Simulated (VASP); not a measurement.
# InP in VASP: further runs

The runs below take InP through relaxation of the atoms, with PBE.

Program: VASP 6.6.1. These are calculated values, not measurements. Logs are shortened: lines on timing, memory, paths and dates and some standing lists are left out, and cuts for length are marked.

### Step 1. The cell of the first run

The cell holds a slab with vacuum, 6 atoms: a = 4.214 Å, b = 5.959 Å, c = 20.214 Å, α = 90.00°, β = 90.00°, γ = 90.00°.

### Step 2. Relaxation of the atoms, PBE

INCAR reads:

```
SYSTEM = InP
PREC     = Accurate       ! precision mode
ENCUT    = 520            ! plane-wave cutoff, eV
EDIFF    = 1E-6           ! SCF threshold, eV
ISMEAR   = -1             ! smearing method
SIGMA    = 0.02           ! smearing width, eV
LREAL    = .FALSE.        ! projectors in reciprocal space
LASPH    = .TRUE.         ! aspherical terms in the spheres
NELM     = 100            ! most SCF steps
ALGO     = Normal         ! electronic algorithm
ISIF     = 2              ! what is computed and relaxed
LWAVE    = .FALSE.        ! write WAVECAR
LCHARG   = .FALSE.        ! write CHGCAR
LDIPOL   = .TRUE.       
IDIPOL   = 3            
DIPOL    = 0.5 0.5 0.500
GGA      = PE             ! functional
IBRION   = 2              ! ionic algorithm
NSW      = 60             ! ionic steps
EDIFFG   = -0.01          ! ionic threshold
KPAR     = 2
```

KPOINTS reads:

```
regular mesh
0
G
  6 5 1
  0 0 0
```

POSCAR reads:

```
InP
1.0
    4.2139839818      0.0000000000      0.0000000000
    0.0000000000      5.9594732987      0.0000000000
    0.0000000000      0.0000000000     20.2140000000
In P
3 3
Direct
    0.2500000000      0.1250000000      0.3957657074
    0.7500000000      0.6250000000      0.5000000000
    0.2500000000      0.1250000000      0.6042342926
    0.7500000000      0.8750000000      0.3957657074
    0.2500000000      0.3750000000      0.5000000000
    0.7500000000      0.8750000000      0.6042342926
```

Potentials or basis: VASP PAW PBE potentials, release 64 (In_d, P).

The run is started by

```console
cat potpaw_PBE.64/In_d/POTCAR potpaw_PBE.64/P/POTCAR > POTCAR
mpirun -np 2 vasp_std > vasp.out
```

OUTCAR:

```text
SYSTEM = InP
   PREC = Accurate
   ENCUT = 520
   EDIFF = 1E-6
   ISMEAR = -1
   LREAL = .FALSE.
   LASPH = .TRUE.
   NELM = 100
   ISIF = 2
   GGA = PE
   IBRION = 2
   NSW = 60
   EDIFFG = -0.01

 ion  position               nearest neighbor table
   1  0.250  0.125  0.396-   5 2.58   4 2.58   4 2.58
   2  0.750  0.625  0.500-   4 2.58   6 2.58   5 2.58   5 2.58
   3  0.250  0.125  0.604-   5 2.58   6 2.58   6 2.58
   4  0.750  0.875  0.396-   2 2.58   1 2.58   1 2.58
   5  0.250  0.375  0.500-   1 2.58   3 2.58   2 2.58   2 2.58
   6  0.750  0.875  0.604-   2 2.58   3 2.58   3 2.58

  LATTYP: Found a simple orthorhombic cell.
 ALAT       =     4.2139839818
 B/A-ratio  =     1.4142135624
 C/A-ratio  =     4.7968858181

  Lattice vectors:

 A1 = (   4.2139839818,   0.0000000000,   0.0000000000)
 A2 = (   0.0000000000,   5.9594732987,   0.0000000000)
 A3 = (   0.0000000000,   0.0000000000,  20.2140000000)

Analysis of symmetry for initial positions (statically):
=====================================================================
 Subroutine PRICEL returns:
 Original cell was already a primitive cell.

 Routine SETGRP: Setting up the symmetry group for a
 simple orthorhombic supercell.

 Subroutine GETGRP returns: Found  4 space group operations
 (whereof  2 operations were pure point group operations)
 out of a pool of  8 trial point group operations.

The static configuration has the point symmetry C_1h.
 The point group associated with its full space group is C_2v.

Analysis of symmetry for dynamics (positions and initial velocities):
=====================================================================
 Subroutine PRICEL returns:
 Original cell was already a primitive cell.

 Routine SETGRP: Setting up the symmetry group for a
 simple orthorhombic supercell.

 Subroutine GETGRP returns: Found  4 space group operations
 (whereof  2 operations were pure point group operations)
 out of a pool of  8 trial point group operations.

The dynamic configuration has the point symmetry C_1h.
 The point group associated with its full space group is C_2v.

 Subroutine INISYM returns: Found  4 space group operations
 (whereof  2 operations are pure point group operations),
 and found     1 'primitive' translations

----------------------------------------------------------------------------------------

                                     Primitive cell

  volume of cell :     507.6367

  direct lattice vectors                    reciprocal lattice vectors
     4.213983982  0.000000000  0.000000000     0.237305126  0.000000000  0.000000000
     0.000000000  5.959473299  0.000000000     0.000000000  0.167800064  0.000000000
     0.000000000  0.000000000 20.214000000     0.000000000  0.000000000  0.049470664

  length of vectors
     4.213983982  5.959473299 20.214000000     0.237305126  0.167800064  0.049470664

  position of ions in fractional coordinates (direct lattice)
     0.250000000  0.125000000  0.395765707
     0.750000000  0.625000000  0.500000000
     0.250000000  0.125000000  0.604234293
     0.750000000  0.875000000  0.395765707
     0.250000000  0.375000000  0.500000000
     0.750000000  0.875000000  0.604234293

  ion indices of the primitive-cell ions
   primitive index   ion index
                 1           1
                 2           2
                 3           3
                 4           4
                 5           5
                 6           6

----------------------------------------------------------------------------------------

 KPOINTS: regular mesh

Automatic generation of k-mesh.
 Grid dimensions read from file:
 generate k-points for:    6    5    1

 Generating k-lattice:

  Cartesian coordinates                     Fractional coordinates (reciprocal lattice)
     0.039550854  0.000000000  0.000000000     0.166666667  0.000000000  0.000000000
     0.000000000  0.033560013  0.000000000     0.000000000  0.200000000  0.000000000
     0.000000000  0.000000000  0.049470664     0.000000000  0.000000000  1.000000000

  Length of vectors
     0.039550854  0.033560013  0.049470664

  Shift w.r.t. Gamma in fractional coordinates (k-lattice)
     0.000000000  0.000000000  0.000000000

 Subroutine IBZKPT returns following result:
 ===========================================

 Found     12 irreducible k-points:

 Following reciprocal coordinates:
            Coordinates               Weight
  0.000000  0.000000  0.000000      1.000000
  0.166667  0.000000  0.000000      2.000000
  0.333333  0.000000  0.000000      2.000000
  0.500000  0.000000  0.000000      1.000000
  0.000000  0.200000  0.000000      2.000000
  0.166667  0.200000  0.000000      4.000000
  0.333333  0.200000  0.000000      4.000000
  0.500000  0.200000  0.000000      2.000000
  0.000000  0.400000  0.000000      2.000000
  0.166667  0.400000  0.000000      4.000000
  0.333333  0.400000  0.000000      4.000000
  0.500000  0.400000  0.000000      2.000000
   k-points           NKPTS =     12   k-points in BZ     NKDIM =     12   number of bands    NBANDS=     32
   number of dos      NEDOS =    301   number of ions     NIONS =      6
   total plane-waves  NPLWV = 230400
   dimension x,y,z NGX =    32 NGY =   48 NGZ =  150
   dimension x,y,z NGXF=    64 NGYF=   96 NGZF=  300
   ions per type =               3   3
   NGX,Y,Z   is equivalent  to a cutoff of  12.62, 13.39, 12.34 a.u.
   NGXF,Y,Z  is equivalent  to a cutoff of  25.25, 26.78, 24.67 a.u.
 SYSTEM =  InP
   PREC   = accura    normal or accurate (medium, high low for compatibility)
   ISTART =      0    job   : 0-new  1-cont  2-samecut
   ICHARG =      2    charge: 1-file 2-atom 10-const
   ISPIN  =      1    spin polarized calculation?
   LNONCOLLINEAR =      F non collinear calculations
   LSORBIT =      F    spin-orbit coupling
   LASPH  =      T    aspherical Exc in radial PAW
   ENCUT  =  520.0 eV  38.22 Ry    6.18 a.u.   7.84 11.08 37.58*2*pi/ulx,y,z
   NELM   =    100;   NELMIN=  2; NELMDL= -5     # of ELM steps
   EDIFF  = 0.1E-05   stopping-criterion for ELM
   LREAL  =      F    real-space projection
   EDIFFG = -.1E-01   stopping-criterion for IOM
   NSW    =     60    number of steps for IOM
   IBRION =      2    ionic relax: 0-MD 1-quasi-New 2-CG
   NFREE  =      1    steps in history (QN), initial steepest desc. (CG)
   ISIF   =      2    stress and relaxation
   ISYM   =      2    0-nonsym 1-usesym 2-fastsym
   POTIM  = 0.5000    time-step for ionic-motion
   TEBEG  =    0.0;   TEEND  =   0.0 temperature during run
   PSTRESS=    0.0 pullay stress
   NELECT =      54.0000    total number of electrons
   NUPDOWN=      -1.0000    fix difference up-down
   EMIN   =  10.00;   EMAX   =-10.00  energy-range for DOS
   EFERMI =   0.00;   METHOD = LEGACY
   ISMEAR =    -1;   SIGMA  =   0.02  broadening in eV -4-tet -1-fermi 0-gaus
   EFERMI_NEDOS =   21; number of points for ismear=-14 and -15
   IALGO  =     38    algorithm
   IMIX   =      4    mixing-type and parameters
     AMIX     =   0.40;   BMIX     =  1.00
     AMIX_MAG =   1.60;   BMIX_MAG =  1.00
  volume/ion in A,a.u.               =      84.61       570.95
  Fermi-wavevector in a.u.,A,eV,Ry     =   0.775690  1.465842  8.186565  0.601696
  Thomas-Fermi vector in A             =   1.878011
   LORBIT       =      0    0 simple, 1 ext, 2 COOP (PROOUT), +10 PAW based schemes
   GGA     = PE    functional components
   LHFCALC =     F    Hartree Fock is set to
   AEXX    =    0.0000 exact exchange contribution
   IVDW    =     0    specifies the selected vdW correction
   LEPSILON=     F    determine dielectric tensor
   LRPA    =     F    only Hartree local field effects (RPA)
 conjugate gradient relaxation of ions
 non-spin polarized calculation
  energy-cutoff  :      520.00
  volume of cell :      507.64
 maximum number of plane-waves:     13710
 NGX is ok and might be reduce to    32
   NGX = 15   NGY = 23   NGZ = 75

--------------------------------------- Ionic step        1  -------------------------------------------

 number of electron      54.0000013 magnetization

 Free energy of the ion-electron system (eV)
  ---------------------------------------------------
  ext. energy  EPLUGINS =         0.00000000
  ---------------------------------------------------
  free energy    TOTEN  =       -22.18840656 eV

  energy without entropy =      -22.18300618  energy(sigma->0) =      -22.18570637

------------------------ aborting loop because EDIFF is reached ----------------------------------------

  FORCE on cell =-STRESS in cart. coord.  units (eV):
  Direction    XX          YY          ZZ          XY          YZ          ZX
  --------------------------------------------------------------------------------------
  -------------------------------------------------------------------------------------
  Total       -2.3660401     -2.9878153      1.4760709      0.0000000      0.0000000      0.0000000
  in kB       -7.4675763     -9.4299917      4.6587004      0.0000000      0.0000000      0.0000000
  external PRESSURE =      -4.0796225 kB  Pullay stress =       0.0000000 kB
[... 101 lines left out ...]
  FREE ENERGIE OF THE ION-ELECTRON SYSTEM (eV)
  ---------------------------------------------------
  free  energy   TOTEN  =       -22.8684013083 eV

  energy  without entropy=      -22.8684013077  energy(sigma->0) =      -22.86840131

[... ionic steps 4 to 10 ...]

--------------------------------------- Ionic step       11  -------------------------------------------

 number of electron      54.0000009 magnetization

------------------------ aborting loop because EDIFF is reached ----------------------------------------
[... 69 lines left out ...]
  FREE ENERGIE OF THE ION-ELECTRON SYSTEM (eV)
  ---------------------------------------------------
  free  energy   TOTEN  =       -23.2688651959 eV

  energy  without entropy=      -23.2688651953  energy(sigma->0) =      -23.26886520

 dipolmoment           0.000000      0.000000      0.000000 electrons x Angstroem

--------------------------------------- Ionic step       13  -------------------------------------------

 number of electron      54.0000008 magnetization

 dipolmoment           0.000000      0.000000     -0.000000 electrons x Angstroem

 Free energy of the ion-electron system (eV)
  ---------------------------------------------------
  ext. energy  EPLUGINS =         0.00000000
  ---------------------------------------------------
  free energy    TOTEN  =       -23.26896202 eV

  energy without entropy =      -23.26896202  energy(sigma->0) =      -23.26896202

 E-fermi :  -1.7863     XC(G=0):  -3.4903

 val. band max:       -2.1516428094   @ k =   0.0000   0.0000   0.0000
 cond. band min:      -1.4203977629   @ k =   0.5000   0.0000   0.0000
 fundamental gap:      0.7312450466
 Fermi energy:        -1.7862990256

 k-point     1 :       0.0000    0.0000    0.0000
  band No.  band energies     occupation
      1     -16.4405      2.00000
      2     -16.3808      2.00000
      3     -16.3747      2.00000
      4     -16.2610      2.00000
      5     -16.2499      2.00000
      6     -16.2390      2.00000
[... 409 lines left out ...]
     31       0.8671      0.00000
     32       1.6209      0.00000

------------------------ aborting loop because EDIFF is reached ----------------------------------------

 vacuum level on the upper side and lower side of the slab       (xc-potential included)        -0.012        -0.012

  FORCE on cell =-STRESS in cart. coord.  units (eV):
  Direction    XX          YY          ZZ          XY          YZ          ZX
  --------------------------------------------------------------------------------------
  -------------------------------------------------------------------------------------
  Total       -1.9565299     -1.5605005     -0.0257394      0.0000000      0.0000000      0.0000000
  in kB       -6.1751009     -4.9251728     -0.0812373      0.0000000      0.0000000      0.0000000
  external PRESSURE =      -3.7271703 kB  Pullay stress =       0.0000000 kB
[... 21 lines left out ...]
  FREE ENERGIE OF THE ION-ELECTRON SYSTEM (eV)
  ---------------------------------------------------
  free  energy   TOTEN  =       -23.2689620220 eV

  energy  without entropy=      -23.2689620214  energy(sigma->0) =      -23.26896202

 reached required accuracy - stopping structural energy minimisation

 vacuum level on the upper side and lower side of the slab         3.059         3.059
```

Wall time 12 min (2 MPI ranks of Intel Xeon 6975P-C (Granite Rapids), shared host); peak memory 0.64 GiB.

Results:

| Property | Result |
| --- | --- |
| Free energy | -23.2690 eV |
| Energy gained by relaxing | 180.1 meV/atom |
| Ionic steps | 13 |
| Largest force after relaxing | 0.010 eV/Å |
| Band gap on the k mesh | 0.73 eV (least direct gap 1.15 eV) |

Forces in eV/Å, atoms in the order of the input:
```
In   0.000  0.009  0.003
In   0.000 -0.009  0.000
In   0.000  0.009 -0.003
P    0.000 -0.005 -0.003
P    0.000  0.000  0.000
P    0.000 -0.005  0.003
```

The path:
```
step  energy change (eV)  largest force (eV/Å)  pressure (GPa)
   1              0.0000                1.3544           -0.41
   2             -0.3277                1.1412           -0.39
   3             -0.6800                0.9375           -0.27
   4             -0.7197                1.1175           -0.20
   5             -0.9740                0.5788           -0.50
   6             -1.0225                0.4493           -0.68
   7             -1.0554                0.2767           -0.62
   8             -1.0724                0.1612           -0.52
   9             -1.0773                0.1039           -0.47
  10             -1.0780                0.1099           -0.44
  11             -1.0804                0.0241           -0.40
  12             -1.0805                0.0235           -0.39
  13             -1.0806                0.0097           -0.37
```

Final structure:
```yaml
crystal:
  lattice:
    - [4.21398, 0.00000, 0.00000]
    - [0.00000, 5.95947, 0.00000]
    - [0.00000, 0.00000, 20.21400]
  atoms:
    - { symbol: In, position: [0.25000, 0.09003, 0.41306] }
    - { symbol: In, position: [0.75000, 0.66651, 0.50000] }
    - { symbol: In, position: [0.25000, 0.09003, 0.58694] }
    - { symbol: P, position: [0.75000, 0.87238, 0.38478] }
    - { symbol: P, position: [0.25000, 0.40868, 0.50000] }
    - { symbol: P, position: [0.75000, 0.87238, 0.61522] }
```

Levels at points of the mesh, in eV from the valence-band top:
```tsv
k point	band 25	band 26	band 27	band 28	band 29	band 30
(0.00, 0.00, 0.00)	-0.70	-0.51	0.00	1.19	2.02	2.45
(0.50, 0.00, 0.00)	-1.22	-1.10	-0.42	0.73	2.17	2.63
```

Caveat: semilocal functionals underestimate gaps, and a narrow one can read as zero; spin-orbit coupling is left out, which moves the levels of the heavy elements.

### Step 3. Relaxation of the atoms, PBE

INCAR reads:

```
  PREC = Accurate
  ENCUT = 520
  EDIFF = 1E-6
  ISMEAR = -1
  SIGMA = 0.02
  LREAL = F
  LASPH = T
  NELM = 60
  ALGO = Normal
  ISIF = 2
  LWAVE = F
  LCHARG = F
  LDIPOL = T
  IDIPOL = 3
  DIPOL = 0.5 0.5 0.500
  GGA = PE
  IBRION = 2
  NSW = 32
  EDIFFG = -0.01
  KPAR = 2
```

KPOINTS reads:

```
Automatic mesh
0
Gamma
  6 5 1
```

POSCAR reads:

```
InP
1.0
    4.2139839818      0.0000000000      0.0000000000
    0.0000000000      5.9594732987      0.0000000000
    0.0000000000      0.0000000000     20.2140000000
In P
3 3
Direct
    0.2500000000      0.0903721929      0.4129478835
    0.7500000000      0.6663408171      0.5000060167
    0.2500000000      0.0903835182      0.5870511016
    0.7500000000      0.8721498653      0.3847462148
    0.2500000000      0.4085902605      0.4999979882
    0.7500000000      0.8721633461      0.6152507953
```

Potentials or basis: VASP PAW PBE potentials, release 64 (In_d, P).

The run is started by

```console
cat potpaw_PBE.64/In_d/POTCAR potpaw_PBE.64/P/POTCAR > POTCAR
mpirun -np 2 vasp_std > vasp.out
```

It took 1.9 min on 2 MPI ranks of Intel Xeon 6975P-C (Granite Rapids), shared host; peak memory 0.64 GiB.

It converged, with:

* Free energy: -23.2690 eV
* Energy gained by relaxing: 0.0 meV/atom
* Ionic steps: 2
* Largest force after relaxing: 0.005 eV/Å
* Band gap on the k mesh: 0.74 eV (least direct gap 1.16 eV)

Forces on the atoms (eV/Å):
```
In   0.000 -0.003  0.005
In   0.000  0.000  0.000
In   0.000 -0.003 -0.005
P    0.000  0.003  0.000
P    0.000  0.000  0.000
P    0.000  0.003  0.000
```

Final structure:
```cif
data_structure
_symmetry_space_group_name_H-M 'P 1'
_symmetry_Int_Tables_number 1
_cell_length_a 4.2140
_cell_length_b 5.9595
_cell_length_c 20.2140
_cell_angle_alpha 90.000
_cell_angle_beta 90.000
_cell_angle_gamma 90.000
_cell_volume 507.64
loop_
_atom_site_label
_atom_site_type_symbol
_atom_site_fract_x
_atom_site_fract_y
_atom_site_fract_z
_atom_site_occupancy
In1 In 0.25000 0.09028 0.41296 1
In2 In 0.75000 0.66636 0.50000 1
In3 In 0.25000 0.09030 0.58704 1
P1 P 0.75000 0.87221 0.38475 1
P2 P 0.25000 0.40862 0.50000 1
P3 P 0.75000 0.87223 0.61525 1
```

Levels at points of the mesh, in eV from the valence-band top:
| k point | band 24 | band 25 | band 26 | band 27 | band 28 | band 29 | band 30 | band 31 |
| --- | --- | --- | --- | --- | --- | --- | --- | --- |
| (0.00, 0.00, 0.00) | -0.76 | -0.70 | -0.51 | 0.00 | 1.18 | 2.02 | 2.45 | 2.86 |
| (0.50, 0.00, 0.00) | -1.54 | -1.22 | -1.10 | -0.42 | 0.74 | 2.17 | 2.62 | 3.04 |

Caveat: semilocal functionals underestimate gaps, and a narrow one can read as zero; spin-orbit coupling is left out, which moves the levels of the heavy elements.
